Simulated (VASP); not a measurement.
Here is a VASP 6.6.1 calculation.

INCAR

```
SYSTEM = BeZnTeSe
PREC     = Accurate       ! precision mode
ENCUT    = 520            ! plane-wave cutoff, eV
EDIFF    = 1E-6           ! SCF threshold, eV
ISMEAR   = -1             ! smearing method
SIGMA    = 0.05           ! smearing width, eV
LREAL    = .False.        ! projectors in reciprocal space
LASPH    = .True.         ! aspherical terms in the spheres
NELM     = 120            ! most SCF steps
ALGO     = Normal         ! electronic algorithm
ISIF     = 2              ! what is computed and relaxed
LWAVE    = .False.        ! write WAVECAR
LCHARG   = .True.         ! write CHGCAR
GGA      = PS             ! functional
LELF     = .True.         ! ELF
LVHAR    = .True.       
NBANDS   = 21             ! bands
GGA_COMPAT= .False.
```

File KPOINTS:

```
Automatic mesh
0
Gamma
  6 6 4
  0 0 0
```

The input POSCAR:

```
BeZnTeSe
1.0
    2.8023610000      2.8023610000      0.0000000000
   -2.8023610000      2.8023610000      0.0000000000
    0.0000000000      0.0000000000      5.6297910000
Zn Se Te Be
1 1 1 1
Direct
    0.0000000000      0.0000000000      0.0000000000
    0.5000000000      0.0000000000      0.2511130000
    0.0000000000      0.5000000000      0.7511130000
    0.5000000000      0.5000000000      0.5022270000
```

Potentials or basis: VASP PAW PBE potentials, release 64 (Zn, Se, Te, Be).

Launch:

```sh
$ cat potpaw_PBE.64/Zn/POTCAR potpaw_PBE.64/Se/POTCAR potpaw_PBE.64/Te/POTCAR potpaw_PBE.64/Be/POTCAR > POTCAR
$ mpirun -np 1 vasp_std > vasp.out
```

Problem. What does it give for the largest force?

Solution. 1.818 eV/Å.

Problem. Predict the pressure.

Solution. 2.2 GPa.

Problem. Predict the band gap on the k mesh.

Solution. 1.73 eV (least direct gap 1.82 eV).

Stress tensor (GPa, compression positive):
```
 2.51 -1.81  0.00
-1.81  2.51  0.00
 0.00  0.00  1.72
```

Caveat: the PAW data sets were made with another functional, which shifts forces and pressure a little; spin-orbit coupling is left out, which moves the levels of the heavy elements. A k mesh can miss the band edges.

Timing: the PBEsol single point behind this (4 atoms in its input) needed 62 s of wall time on one MPI rank of Intel Xeon Platinum 8259CL (Skylake/Cascade Lake). The host was shared with other jobs, which can slow a run.
